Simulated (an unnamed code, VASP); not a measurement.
**One calculation of TiH2, two programs**

```
Ti H
1.0
    -1.58806    1.58806    2.06972
     1.58806   -1.58806    2.06972
     1.58806    1.58806   -2.06972
Ti H
1 2
Cartesian
  0.0000 0.0000 0.0000
  0.0000 1.5881 1.0349
  1.5881 0.0000 1.0349
```

Alike in both runs: functional PBEsol; k mesh 18 × 18 × 18; occupations gaussian, width 0.1 eV; no spin polarisation.

The unnamed code relaxed the structure, and its values are those at the end. VASP's run is a single point on that final structure, the one shown.

|  | VASP | unnamed code |
| --- | --- | --- |
| version | VASP 6.6.1 | unnamed code |
| potentials or method | VASP PAW PBE potentials, release 64 (Ti_sv, H) | scalar-relativistic, plane waves, PAW |
| plane-wave cutoff (eV) | 520 | 420 |
| valence electrons in the cell | 14 | 14 |

```csv
,VASP,unnamed code,unnamed code less VASP
gap on the k mesh at the Fermi level (eV),none,none,-
pressure (GPa),0.0,0.0,-0.03
```

VASP's potentials were made for PBE, not for PBEsol. A gap of «none» marks a metal or a gap that the smearing closes.

How long it took:

- unnamed code: 51 s of wall time on 1 thread of an Arm Neoverse V2, started by `dft run input.yaml --threads 1 --pin off --max-ram 3072MiB --backend cpu --events-out ev --progress --plain --runs-dir out`.

Each run was timed once on a shared host, so it is rough. The unnamed code's time covers its whole relaxation, of 8 steps. The unnamed code was a development build. These times show the scale of the cost.
